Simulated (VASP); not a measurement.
# Na2H in VASP: single point with PBEsol

Aim: the single point of Na2H with PBEsol.

Program: VASP 6.6.1. These are calculated values, not measurements. Logs are shortened: lines on timing, memory, paths and dates and some standing lists are left out, and cuts for length are marked.

**1. The cell of the first run**

The cell holds a wire or tube with vacuum around it, 3 atoms: a = 9.933 Å, b = 7.023 Å, c = 19.966 Å, α = 90.00°, β = 90.00°, γ = 90.00°.

**2. Single point, PBEsol**

The input, INCAR:

```
PREC = Accurate ; ENCUT = 400
EDIFF = 1E-6 ; ISMEAR = 1
SIGMA = 0.15 ; LREAL = False
LASPH = True ; NELM = 120
ALGO = Normal ; ISIF = 2
LWAVE = False ; LCHARG = True
LDIPOL = True ; IDIPOL = 3
DIPOL = 0.5 0.5 0.528 ; GGA = PS
LELF = True ; LVHAR = True
LVACPOTAV = True ; NBANDS = 14
GGA_COMPAT = False ; NELMDL = -8
```

The input, KPOINTS:

```
Automatic mesh
0
Gamma
  2 3 1
```

The input, POSCAR:

```
Na2H
1.0
    9.9325067258      0.0000000000      0.0000000000
    0.0000000000      7.0233428600      0.0000000000
    0.0000000000      0.0000000000     19.9662533629
Na H
2 1
Direct
    0.0000000000      0.0000000000      0.3305577606
    0.5000000000      0.0000000000      0.5792901228
    0.5000000000      0.0000000000      0.6729537479
```

Potentials or basis: VASP PAW PBE potentials, release 64 (Na_pv, H).

Started as:

```sh
> cat potpaw_PBE.64/Na_pv/POTCAR potpaw_PBE.64/H/POTCAR > POTCAR
> mpirun -np 1 vasp_std > vasp.out
```

OUTCAR:

```text
PREC = Accurate
   ENCUT = 400
   EDIFF = 1E-6
   ISMEAR = 1
   LREAL = False
   LASPH = True
   NELM = 120
   ISIF = 2
   GGA = PS
   NELMDL = -8

 ion  position               nearest neighbor table
   1  0.000  0.000  0.331-
   2  0.500  0.000  0.579-
   3  0.500  0.000  0.673-

  LATTYP: Found a simple orthorhombic cell.
 ALAT       =     7.0233428600
 B/A-ratio  =     1.4142135624
 C/A-ratio  =     2.8428419003

  Lattice vectors:

 A1 = (   0.0000000000,  -7.0233428600,   0.0000000000)
 A2 = (   9.9325067258,   0.0000000000,   0.0000000000)
 A3 = (   0.0000000000,   0.0000000000,  19.9662533629)

Analysis of symmetry for initial positions (statically):
=====================================================================
 Subroutine PRICEL returns:
 Original cell was already a primitive cell.

 Routine SETGRP: Setting up the symmetry group for a
 simple orthorhombic supercell.

 Subroutine GETGRP returns: Found  4 space group operations
 (whereof  4 operations were pure point group operations)
 out of a pool of  8 trial point group operations.

The static configuration has the point symmetry C_2v.

Analysis of symmetry for dynamics (positions and initial velocities):
=====================================================================
 Subroutine PRICEL returns:
 Original cell was already a primitive cell.

 Routine SETGRP: Setting up the symmetry group for a
 simple orthorhombic supercell.

 Subroutine GETGRP returns: Found  4 space group operations
 (whereof  4 operations were pure point group operations)
 out of a pool of  8 trial point group operations.

The dynamic configuration has the point symmetry C_2v.

 Subroutine INISYM returns: Found  4 space group operations
 (whereof  4 operations are pure point group operations),
 and found     1 'primitive' translations

----------------------------------------------------------------------------------------

                                     Primitive cell

  volume of cell :    1392.8339

  direct lattice vectors                    reciprocal lattice vectors
     9.932506726  0.000000000  0.000000000     0.100679519  0.000000000  0.000000000
     0.000000000  7.023342860  0.000000000     0.000000000  0.142382341  0.000000000
     0.000000000  0.000000000 19.966253363     0.000000000  0.000000000  0.050084509

  length of vectors
     9.932506726  7.023342860 19.966253363     0.100679519  0.142382341  0.050084509

  position of ions in fractional coordinates (direct lattice)
     0.000000000  0.000000000  0.330557761
     0.500000000  0.000000000  0.579290123
     0.500000000  0.000000000  0.672953748

  ion indices of the primitive-cell ions
   primitive index   ion index
                 1           1
                 2           2
                 3           3

----------------------------------------------------------------------------------------

 KPOINTS: Automatic mesh

Automatic generation of k-mesh.
 Grid dimensions read from file:
 generate k-points for:    2    3    1

 Generating k-lattice:

  Cartesian coordinates                     Fractional coordinates (reciprocal lattice)
     0.050339760  0.000000000  0.000000000     0.500000000  0.000000000  0.000000000
     0.000000000  0.047460780  0.000000000     0.000000000  0.333333333  0.000000000
     0.000000000  0.000000000  0.050084509     0.000000000  0.000000000  1.000000000

  Length of vectors
     0.050339760  0.047460780  0.050084509

  Shift w.r.t. Gamma in fractional coordinates (k-lattice)
     0.000000000  0.000000000  0.000000000

 Subroutine IBZKPT returns following result:
 ===========================================

 Found      4 irreducible k-points:

 Following reciprocal coordinates:
            Coordinates               Weight
  0.000000  0.000000  0.000000      1.000000
  0.500000  0.000000  0.000000      1.000000
  0.000000  0.333333  0.000000      2.000000
  0.500000  0.333333  0.000000      2.000000
   k-points           NKPTS =      4   k-points in BZ     NKDIM =      4   number of bands    NBANDS=     14
   number of dos      NEDOS =    301   number of ions     NIONS =      3
   total plane-waves  NPLWV = 470400
   dimension x,y,z NGX =    70 NGY =   48 NGZ =  140
   dimension x,y,z NGXF=   140 NGYF=   96 NGZF=  280
   ions per type =               2   1
   NGX,Y,Z   is equivalent  to a cutoff of  11.72, 11.36, 11.66 a.u.
   NGXF,Y,Z  is equivalent  to a cutoff of  23.43, 22.72, 23.31 a.u.
 SYSTEM =  unknown system
   PREC   = accura    normal or accurate (medium, high low for compatibility)
   ISTART =      0    job   : 0-new  1-cont  2-samecut
   ICHARG =      2    charge: 1-file 2-atom 10-const
   ISPIN  =      1    spin polarized calculation?
   LNONCOLLINEAR =      F non collinear calculations
   LSORBIT =      F    spin-orbit coupling
   LASPH  =      T    aspherical Exc in radial PAW
   ENCUT  =  400.0 eV  29.40 Ry    5.42 a.u.  16.20 11.45 32.56*2*pi/ulx,y,z
   NELM   =    120;   NELMIN=  2; NELMDL= -8     # of ELM steps
   EDIFF  = 0.1E-05   stopping-criterion for ELM
   LREAL  =      F    real-space projection
   EDIFFG = 0.1E-04   stopping-criterion for IOM
   NSW    =      0    number of steps for IOM
   IBRION =     -1    ionic relax: 0-MD 1-quasi-New 2-CG
   NFREE  =      0    steps in history (QN), initial steepest desc. (CG)
   ISIF   =      2    stress and relaxation
   ISYM   =      2    0-nonsym 1-usesym 2-fastsym
   POTIM  = 0.5000    time-step for ionic-motion
   TEBEG  =    0.0;   TEEND  =   0.0 temperature during run
   PSTRESS=    0.0 pullay stress
   NELECT =      15.0000    total number of electrons
   NUPDOWN=      -1.0000    fix difference up-down
   EMIN   =  10.00;   EMAX   =-10.00  energy-range for DOS
   EFERMI =   0.00;   METHOD = LEGACY
   ISMEAR =     1;   SIGMA  =   0.15  broadening in eV -4-tet -1-fermi 0-gaus
   EFERMI_NEDOS =   21; number of points for ismear=-14 and -15
   IALGO  =     38    algorithm
   IMIX   =      4    mixing-type and parameters
     AMIX     =   0.40;   BMIX     =  1.00
     AMIX_MAG =   1.60;   BMIX_MAG =  1.00
  volume/ion in A,a.u.               =     464.28      3133.10
  Fermi-wavevector in a.u.,A,eV,Ry     =   0.361525  0.683184  1.778290  0.130701
  Thomas-Fermi vector in A             =   1.282104
   LORBIT       =      0    0 simple, 1 ext, 2 COOP (PROOUT), +10 PAW based schemes
   GGA     = PS    functional components
   LHFCALC =     F    Hartree Fock is set to
   AEXX    =    0.0000 exact exchange contribution
   IVDW    =     0    specifies the selected vdW correction
   LEPSILON=     F    determine dielectric tensor
   LRPA    =     F    only Hartree local field effects (RPA)
 non-spin polarized calculation
 Methfessel and Paxton  Order N= 1 SIGMA  =   0.15
  energy-cutoff  :      400.00
  volume of cell :     1392.83
 maximum number of plane-waves:     25384
 NGX is ok and might be reduce to    70

 number of electron      14.9999992 magnetization

 dipolmoment           0.000000      0.000000      1.024639 electrons x Angstroem

 Free energy of the ion-electron system (eV)
  ---------------------------------------------------
  ext. energy  EPLUGINS =         0.00000000
  ---------------------------------------------------
  free energy    TOTEN  =        -3.05353798 eV

  energy without entropy =       -3.05214017  energy(sigma->0) =       -3.05307204

 E-fermi :  -3.5882     XC(G=0):  -1.2920

 val. band max:       -3.7071137218   @ k =   0.0000   0.0000   0.0000
 cond. band min:      -3.5458584918   @ k =   0.0000   0.3333   0.0000
 fundamental gap:      0.1612552300
 Fermi energy:        -3.5882488114

 k-point     1 :       0.0000    0.0000    0.0000
  band No.  band energies     occupation
      1     -29.6327      2.00000
      2     -29.6322      2.00000
      3     -29.6276      2.00000
      4     -27.8069      2.00000
      5     -27.8064      2.00000
      6     -27.7335      2.00000
      7      -3.7964      2.06441
      8      -3.7071      1.97617
      9      -2.0050     -0.00000
     10      -1.6202     -0.00000
     11      -1.4640     -0.00000
     12      -0.6744     -0.00000
     13      -0.6081     -0.00000
     14      -0.2745      0.00000

 k-point     2 :       0.5000    0.0000    0.0000
  band No.  band energies     occupation
      1     -29.6328      2.00000
      2     -29.6322      2.00000
      3     -29.6276      2.00000
      4     -27.8069      2.00000
      5     -27.8065      2.00000
      6     -27.7335      2.00000
      7      -3.7507      2.06348
      8      -3.7183      2.01046
      9      -2.2092     -0.00000
     10      -1.6727     -0.00000
     11      -1.4607     -0.00000
     12      -0.6419     -0.00000
     13      -0.4338      0.00000
     14      -0.2988      0.00000

 k-point     3 :       0.0000    0.3333    0.0000
  band No.  band energies     occupation
      1     -29.6327      2.00000
      2     -29.6322      2.00000
      3     -29.6276      2.00000
      4     -27.8069      2.00000
      5     -27.8064      2.00000
      6     -27.7335      2.00000
      7      -3.7314      2.03944
      8      -3.5459      0.54220
      9      -1.8748     -0.00000
     10      -1.7976     -0.00000
     11      -1.4052     -0.00000
     12      -1.2220     -0.00000
     13      -0.4605      0.00000
     14      -0.3210      0.00000

 k-point     4 :       0.5000    0.3333    0.0000
  band No.  band energies     occupation
      1     -29.6327      2.00000
      2     -29.6322      2.00000
      3     -29.6276      2.00000
      4     -27.8069      2.00000
      5     -27.8064      2.00000
      6     -27.7335      2.00000
      7      -3.7220      2.01991
      8      -3.5237      0.34118
      9      -1.9847     -0.00000
     10      -1.8104     -0.00000
     11      -1.4410     -0.00000
     12      -1.2500     -0.00000
     13      -0.6429     -0.00000
     14      -0.1395      0.00000

------------------------ aborting loop because EDIFF is reached ----------------------------------------

  FORCE on cell =-STRESS in cart. coord.  units (eV):
  Direction    XX          YY          ZZ          XY          YZ          ZX
  --------------------------------------------------------------------------------------
  -------------------------------------------------------------------------------------
  Total       -0.1156815     -0.4100695     -0.0747315      0.0000000      0.0000000      0.0000000
  in kB       -0.1330685     -0.4717031     -0.0859636      0.0000000      0.0000000      0.0000000
  external PRESSURE =      -0.2302451 kB  Pullay stress =       0.0000000 kB

 VOLUME and BASIS-vectors are now :
 -----------------------------------------------------------------------------
  energy-cutoff  :      400.00
  volume of cell :     1392.83
      direct lattice vectors                 reciprocal lattice vectors
     9.932506726  0.000000000  0.000000000     0.100679519  0.000000000  0.000000000
     0.000000000  7.023342860  0.000000000     0.000000000  0.142382341  0.000000000
     0.000000000  0.000000000 19.966253363     0.000000000  0.000000000  0.050084509

 POSITION                                       TOTAL-FORCE (eV/Angst)
 -----------------------------------------------------------------------------------
      0.00000      0.00000      6.60000         0.000000      0.000000      0.014828
      4.96625      0.00000     11.56625         0.000000      0.000000     -0.048786
      4.96625      0.00000     13.43637         0.000000      0.000000      0.033958
 -----------------------------------------------------------------------------------
    total drift:                                0.000000      0.000000      0.000714

  FREE ENERGIE OF THE ION-ELECTRON SYSTEM (eV)
  ---------------------------------------------------
  free  energy   TOTEN  =        -3.0535379757 eV

  energy  without entropy=       -3.0521401674  energy(sigma->0) =       -3.05307204

 vacuum level on the upper side and lower side of the slab         1.792        -0.871
```

It took 3.2 min on 1 thread of Intel Xeon (Emerald Rapids), shared host; peak memory 0.86 GiB.

What came out:

* Free energy: -3.0535 eV
* Largest force: 0.049 eV/Å
* Band gap on the k mesh: zero (an odd number of electrons rules out a gap without spin polarisation)

Forces on the atoms (eV/Å):
```
Na   0.000  0.000  0.015
Na   0.000  0.000 -0.049
H    0.000  0.000  0.034
```

Caveat: the PAW data sets were made with another functional, which shifts forces and pressure a little.

The gap in the log of VASP goes by the Fermi energy; the results here count the filled bands.